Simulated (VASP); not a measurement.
Ba2TiO4: single point with PBE

Ba2TiO4:

```
Ba Ti O
1.0
     0.00000    4.27753    4.27753
     4.27753    0.00000    4.27753
     4.27753    4.27753    0.00000
Ba Ti O
2 1 4
Direct
  0.50000 0.50000 0.50000
  0.25000 0.25000 0.25000
  0.75000 0.75000 0.75000
  0.10091 0.10091 0.10091
  0.10091 0.10091 0.69727
  0.10091 0.69727 0.10091
  0.69727 0.10091 0.10091
```

The cell was generated, and may not be a known phase.

```
Program                : VASP 6.6.1
Task                   : single point
Functional             : PBE
Potentials or basis    : VASP PAW PBE potentials, release 64 (Ba_sv, Ti_sv, O)
Cutoff                 : 600 eV
k mesh                 : 4 × 4 × 4
Occupations            : gaussian, width 0.1 eV
Spin                   : collinear spin
Starting moments       : [0.0, 0.0, 1.0, 0.0, 0.0, 0.0, 0.0] μB
Dipole correction      : no
Further INCAR settings : ALGO = Normal; EDIFF = 1e-06; NBANDS = 41
```

| Property | Result |
| --- | --- |
| Pressure | 1.4 GPa |
| Largest force | 1.098 eV/Å |
| Band gap on the k mesh | zero (filled and empty bands overlap) |
| Net moment | 0.00 μB per cell |
| Valence electrons inside the program's atomic spheres | Ba 7.83, 8.56; Ti 9.97; O 4.78 |

Forces on the atoms (eV/Å):
```
Ba   0.000  0.000  0.000
Ba   0.000  0.000  0.000
Ti   0.000  0.000  0.000
O   -0.634 -0.634 -0.634
O    0.634  0.634 -0.634
O    0.634 -0.634  0.634
O   -0.634  0.634  0.634
```

Levels at points of the mesh, in eV from the Fermi level:
Spin up:
| k point | band 24 | band 25 | band 26 | band 27 | band 28 | band 29 | band 30 | band 31 | band 32 | band 33 |
| --- | --- | --- | --- | --- | --- | --- | --- | --- | --- | --- |
| (0.00, 0.00, 0.00) | -0.71 | -0.71 | -0.71 | -0.53 | -0.53 | -0.53 | 0.08 | 0.08 | 0.08 | 0.35 |
| (0.50, 0.00, 0.00) | -1.35 | -0.70 | -0.48 | -0.10 | -0.10 | -0.07 | 0.16 | 0.16 | 0.34 | 0.34 |
| (0.50, 0.50, 0.00) | -1.04 | -1.04 | -0.50 | -0.01 | -0.01 | 0.06 | 0.11 | 0.34 | 0.34 | 0.40 |
Spin down:
| k point | band 25 | band 26 | band 27 | band 28 | band 29 | band 30 | band 31 | band 32 |
| --- | --- | --- | --- | --- | --- | --- | --- | --- |
| (0.00, 0.00, 0.00) | -0.71 | -0.71 | -0.53 | -0.53 | -0.53 | 0.08 | 0.08 | 0.08 |
| (0.50, 0.00, 0.00) | -0.70 | -0.48 | -0.10 | -0.10 | -0.07 | 0.16 | 0.16 | 0.34 |
| (0.50, 0.50, 0.00) | -1.04 | -0.50 | -0.01 | -0.01 | 0.06 | 0.11 | 0.34 | 0.34 |

Run time: 7.4 min on 1 thread of Oxide Virtual Turin-like Processor (shared host), peak memory 0.43 GiB.

Caveat: spin-orbit coupling is left out, which moves the levels of the heavy elements; forces of over 1 eV/Å act on the atoms, so gaps and moduli don't describe the material at rest.
